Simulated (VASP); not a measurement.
# Zr5Cl (F-43m) in VASP: further runs, part 2 of 2

VASP 6.6.1. The steps go on from the part before.

### Step 3. Single point, PBE

File INCAR:

```
PREC = Accurate
ENCUT = 500
EDIFF = 1E-6
ISMEAR = 0
SIGMA = 0.2
LREAL = False
LASPH = True
NELM = 120
ALGO = Normal
ISIF = 2
LWAVE = False
LCHARG = True
GGA = PE
LELF = True
LVHAR = True
NBANDS = 42
GGA_COMPAT = False
```

File KPOINTS:

```
regular mesh
0
Gamma
  4 4 4
```

File POSCAR:

```
Zr5Cl
1.0
    0.0000000000      4.1593758443      4.1593758443
    4.1593758443      0.0000000000      4.1593758443
    4.1593758443      4.1593758443      0.0000000000
Zr Cl
5 1
Direct
    0.1203925139      0.1203925139      0.1203925139
    0.1203925139      0.1203925139      0.6388224584
    0.1203925139      0.6388224584      0.1203925139
    0.6388224584      0.1203925139      0.1203925139
    0.7500000000      0.7500000000      0.7500000000
    0.5000000000      0.5000000000      0.5000000000
```

Potentials or basis: VASP PAW PBE potentials, release 64 (Zr_sv, Cl).

On the command line:

```bash
cat potpaw_PBE.64/Zr_sv/POTCAR potpaw_PBE.64/Cl/POTCAR > POTCAR
mpirun -np 1 vasp_std > vasp.out
```

OUTCAR:

```text
PREC = Accurate
   ENCUT = 500
   EDIFF = 1E-6
   ISMEAR = 0
   LREAL = False
   LASPH = True
   NELM = 120
   ISIF = 2
   GGA = PE

 ion  position               nearest neighbor table
   1  0.120  0.120  0.120-   2 2.83   3 2.83   4 2.83   4 3.05   3 3.05   2 3.05   5 3.44   5 3.44
                             5 3.44
   2  0.120  0.120  0.639-   1 2.83   3 2.83   4 2.83   3 3.05   4 3.05   1 3.05   5 3.44   5 3.44
                             5 3.44
   3  0.120  0.639  0.120-   1 2.83   2 2.83   4 2.83   4 3.05   2 3.05   1 3.05   5 3.44   5 3.44
                             5 3.44
   4  0.639  0.120  0.120-   1 2.83   2 2.83   3 2.83   3 3.05   2 3.05   1 3.05   5 3.44   5 3.44
                             5 3.44
   5  0.750  0.750  0.750-   2 3.44   4 3.44   2 3.44   3 3.44   3 3.44   4 3.44   1 3.44   1 3.44
                             1 3.44   4 3.44   3 3.44   2 3.44
   6  0.500  0.500  0.500-

  LATTYP: Found a face centered cubic cell.
 ALAT       =     8.3187516886

  Lattice vectors:

 A1 = (   0.0000000000,   4.1593758443,   4.1593758443)
 A2 = (   4.1593758443,   0.0000000000,   4.1593758443)
 A3 = (   4.1593758443,   4.1593758443,   0.0000000000)

Analysis of symmetry for initial positions (statically):
=====================================================================
 Subroutine PRICEL returns:
 Original cell was already a primitive cell.

 Routine SETGRP: Setting up the symmetry group for a
 face centered cubic supercell.

 Subroutine GETGRP returns: Found 24 space group operations
 (whereof 24 operations were pure point group operations)
 out of a pool of 48 trial point group operations.

The static configuration has the point symmetry T_d .

Analysis of symmetry for dynamics (positions and initial velocities):
=====================================================================
 Subroutine PRICEL returns:
 Original cell was already a primitive cell.

 Routine SETGRP: Setting up the symmetry group for a
 face centered cubic supercell.

[... 118 lines left out ...]
  Thomas-Fermi vector in A             =   2.401880
   LORBIT       =      0    0 simple, 1 ext, 2 COOP (PROOUT), +10 PAW based schemes
   GGA     = PE    functional components
   LHFCALC =     F    Hartree Fock is set to
   AEXX    =    0.0000 exact exchange contribution
   IVDW    =     0    specifies the selected vdW correction
   LEPSILON=     F    determine dielectric tensor
   LRPA    =     F    only Hartree local field effects (RPA)
 non-spin polarized calculation
 Gauss-broadening in eV      SIGMA  =   0.20
  energy-cutoff  :      500.00
  volume of cell :      143.92
 maximum number of plane-waves:      3695
 NGX is ok and might be reduce to    48

 number of electron      67.0000001 magnetization

 Free energy of the ion-electron system (eV)
  ---------------------------------------------------
  ext. energy  EPLUGINS =         0.00000000
  ---------------------------------------------------
  free energy    TOTEN  =       -41.86978944 eV

  energy without entropy =      -41.72355956  energy(sigma->0) =      -41.79667450

 E-fermi :   7.7988     XC(G=0): -10.5430

 val. band max:        7.7077568132   @ k =  -0.2500   0.2500   0.0000
 cond. band min:       7.8282335452   @ k =  -0.2500   0.5000   0.2500
 fundamental gap:      0.1204767320
 Fermi energy:         7.7987700266

 k-point     1 :       0.0000    0.0000    0.0000
  band No.  band energies     occupation
      1     -41.3274      2.00000
      2     -40.7745      2.00000
      3     -40.5030      2.00000
      4     -40.5030      2.00000
      5     -40.5030      2.00000
      6     -19.8770      2.00000
[... 349 lines left out ...]
     41       9.3424      0.00000
     42       9.7360      0.00000

------------------------ aborting loop because EDIFF is reached ----------------------------------------

  FORCE on cell =-STRESS in cart. coord.  units (eV):
  Direction    XX          YY          ZZ          XY          YZ          ZX
  --------------------------------------------------------------------------------------
  -------------------------------------------------------------------------------------
  Total        0.1150513      0.1150513      0.1150513     -0.0000000     -0.0000000      0.0000000
  in kB        1.2808186      1.2808186      1.2808186     -0.0000000     -0.0000000      0.0000000
  external PRESSURE =       1.2808186 kB  Pullay stress =       0.0000000 kB

 VOLUME and BASIS-vectors are now :
 -----------------------------------------------------------------------------
  energy-cutoff  :      500.00
  volume of cell :      143.92
      direct lattice vectors                 reciprocal lattice vectors
     0.000000000  4.159375844  4.159375844    -0.120210344  0.120210344  0.120210344
     4.159375844  0.000000000  4.159375844     0.120210344 -0.120210344  0.120210344
     4.159375844  4.159375844  0.000000000     0.120210344  0.120210344 -0.120210344

 POSITION                                       TOTAL-FORCE (eV/Angst)
 -----------------------------------------------------------------------------------
      1.00152      1.00152      1.00152         0.024946      0.024946      0.024946
      3.15786      3.15786      1.00152        -0.024946     -0.024946      0.024946
      3.15786      1.00152      3.15786        -0.024946      0.024946     -0.024946
      1.00152      3.15786      3.15786         0.024946     -0.024946     -0.024946
      6.23906      6.23906      6.23906         0.000000      0.000000      0.000000
      4.15938      4.15938      4.15938        -0.000000      0.000000      0.000000
 -----------------------------------------------------------------------------------
    total drift:                               -0.000002     -0.000002     -0.000002

  FREE ENERGIE OF THE ION-ELECTRON SYSTEM (eV)
  ---------------------------------------------------
  free  energy   TOTEN  =       -41.8697894448 eV

  energy  without entropy=      -41.7235595592  energy(sigma->0) =      -41.79667450
```

OSZICAR:

```text
N       E                     dE             d eps       ncg     rms          rms(c)
DAV:   1     0.692663146994E+03    0.69266E+03   -0.34038E+04   672   0.151E+03
DAV:   2     0.198955184000E+02   -0.67277E+03   -0.65696E+03   752   0.456E+02
DAV:   3    -0.388453556193E+02   -0.58741E+02   -0.57079E+02  1112   0.981E+01
DAV:   4    -0.437326523801E+02   -0.48873E+01   -0.48133E+01  1016   0.259E+01
DAV:   5    -0.440175442824E+02   -0.28489E+00   -0.28443E+00  1014   0.500E+00    0.254E+01
DAV:   6    -0.425296728554E+02    0.14879E+01   -0.11953E+01   900   0.118E+01    0.122E+01
DAV:   7    -0.422310642820E+02    0.29861E+00   -0.94943E+00   780   0.839E+00    0.761E+00
DAV:   8    -0.418656559587E+02    0.36541E+00   -0.14842E+00   904   0.480E+00    0.207E+00
DAV:   9    -0.418703990276E+02   -0.47431E-02   -0.27656E-01  1000   0.207E+00    0.107E+00
DAV:  10    -0.418699725628E+02    0.42646E-03   -0.38371E-02   864   0.968E-01    0.181E-01
DAV:  11    -0.418697504044E+02    0.22216E-03   -0.23557E-03   976   0.219E-01    0.593E-02
DAV:  12    -0.418698000445E+02   -0.49640E-04   -0.15569E-04   888   0.769E-02    0.303E-02
DAV:  13    -0.418697910312E+02    0.90133E-05   -0.32243E-05   968   0.261E-02    0.138E-02
DAV:  14    -0.418697892755E+02    0.17557E-05   -0.24390E-06   632   0.791E-03    0.346E-03
DAV:  15    -0.418697894448E+02   -0.16927E-06   -0.71631E-07   472   0.504E-03
   1 F= -.41869789E+02 E0= -.41796675E+02  d E =-.146230E+00
```

stdout:

```text
POSCAR found type information on POSCAR ZrCl
 POSCAR found :  2 types and       6 ions
 scaLAPACK will be used
 LDA part: xc-table for (Slater+PW92), standard interpolation
 POSCAR, INCAR and KPOINTS ok, starting setup
 FFT: planning ... GRIDC
 FFT: planning ... GRID_SOFT
 FFT: planning ... GRID
 WAVECAR not read
 entering main loop
```

Wall time 67 s (1 thread of Intel Xeon (Emerald Rapids), shared host); peak memory 0.32 GiB.

Results:

```yaml
Free_energy: -41.8698 eV
Pressure: 0.1 GPa
Largest_force: 0.043 eV/Å
Band_gap_on_the_k_mesh: zero (an odd number of electrons rules out a gap without spin polarisation)
```

Forces on the atoms (eV/Å):
```
Zr   0.025  0.025  0.025
Zr  -0.025 -0.025  0.025
Zr  -0.025  0.025 -0.025
Zr   0.025 -0.025 -0.025
Zr   0.000  0.000  0.000
Cl   0.000  0.000  0.000
```

The gap in the log of VASP goes by the Fermi energy; the results here count the filled bands.